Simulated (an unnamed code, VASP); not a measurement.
# One calculation of AlP, two programs

```
CELL_PARAMETERS angstrom
0.00000 2.71685 2.71685
2.71685 0.00000 2.71685
2.71685 2.71685 0.00000
ATOMIC_POSITIONS crystal
Al 0.00000 0.00000 0.00000
P 0.25000 0.25000 0.25000
```

Alike in both runs: task single point; functional LDA; k mesh 10 × 10 × 10; occupations gaussian, width 0.02 eV; no spin polarisation.

```csv
,VASP,unnamed code
version,VASP 6.6.1,unnamed code
potentials or method,"VASP PAW LDA potentials, release 64 (Al, P), cutoff 500 eV","scalar-relativistic, plane waves, PAW"
valence electrons in the cell,8,8
```

VASP gave:

```
gap on the k mesh at the Fermi level (eV) : 1.41
least direct gap on the mesh (eV)         : 3.24
pressure (GPa)                            : 0.1
```

**Question.** What did the unnamed code give for the same quantities?

**Answer.** gap on the k mesh at the Fermi level (eV): 1.42; least direct gap on the mesh (eV): 3.23; pressure (GPa): 0.0.

LDA's correlation is that of Perdew and Zunger in VASP and of Perdew and Wang (1992) in the unnamed code.

Cost of the runs:

- unnamed code: 1.3 s of wall time on 4 threads of an Intel Xeon Platinum 8259CL (Skylake/Cascade Lake), started by `dft run input.yaml --threads 4 --pin off --max-ram 10240MiB --backend cpu --events-out ev --progress --plain --runs-dir out`.

Each run was timed once on a host shared with other jobs, which can slow it. A run may also have computed things that aren't shown. The unnamed code was a development build.
